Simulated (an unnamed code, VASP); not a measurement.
One calculation of LiBe16, two programs

```
CELL_PARAMETERS angstrom
-2.29000 -3.96640 0.00000
3.43500 -1.98320 0.00000
0.00000 0.00000 7.17686
ATOMIC_POSITIONS crystal
Be 0.74149 0.52679 0.99330
Be 0.48932 0.39162 0.24119
Be 0.71728 0.45244 0.49382
Be 0.48975 0.39045 0.74623
Be 0.49456 0.03620 0.99315
Be 0.24519 0.89919 0.23932
Be 0.52225 0.84950 0.49269
Be 0.24477 0.89792 0.74696
Be 0.23657 0.54117 0.99347
Be 0.99177 0.35425 0.23958
Be 0.30434 0.22955 0.49407
Be 0.99262 0.35410 0.74667
Be 0.99029 0.03323 0.99307
Be 0.75659 0.84841 0.23845
Be 0.92323 0.04765 0.49321
Be 0.75572 0.84891 0.74752
Li 0.12323 0.63921 0.49244
```

Alike in both runs: functional r2SCAN; k mesh 5 × 5 × 3; occupations gaussian, width 0.1 eV; no spin polarisation.

The unnamed code relaxed the structure, and its values are those at the end. VASP's run is a single point on that final structure, the one shown.

|  | VASP | unnamed code |
| --- | --- | --- |
| version | VASP 6.6.1 | unnamed code |
| potentials or method | VASP PAW PBE potentials, release 64 (Be, Li_sv) | scalar-relativistic, plane waves, PAW |
| plane-wave cutoff (eV) | 520 | 500 |
| valence electrons in the cell | 35 | 35 |

The unnamed code gave:

| Quantity | Value |
| --- | --- |
| rms of the force components (eV/Å) | 0.011 |

Problem. What did VASP give for the same quantities?

Solution. rms of the force components (eV/Å): 0.021.

VASP's potentials were made for PBE, not for r2SCAN.

Noted on VASP's run: the cutoff is under 1.25 times that of the potentials, so the pressure is a little rough.

Cost of the runs:

- unnamed code: 197 s of wall time on 2 threads of an Arm Neoverse V2, started by `dft run input.yaml --threads 2 --pin off --max-ram 5120MiB --backend cpu --events-out ev --progress --plain --runs-dir out`.

Each run was timed once on a host shared with other jobs, which can slow it. The unnamed code's time covers its whole relaxation, of 11 steps. The unnamed code was a development build. These times show the scale of the cost.
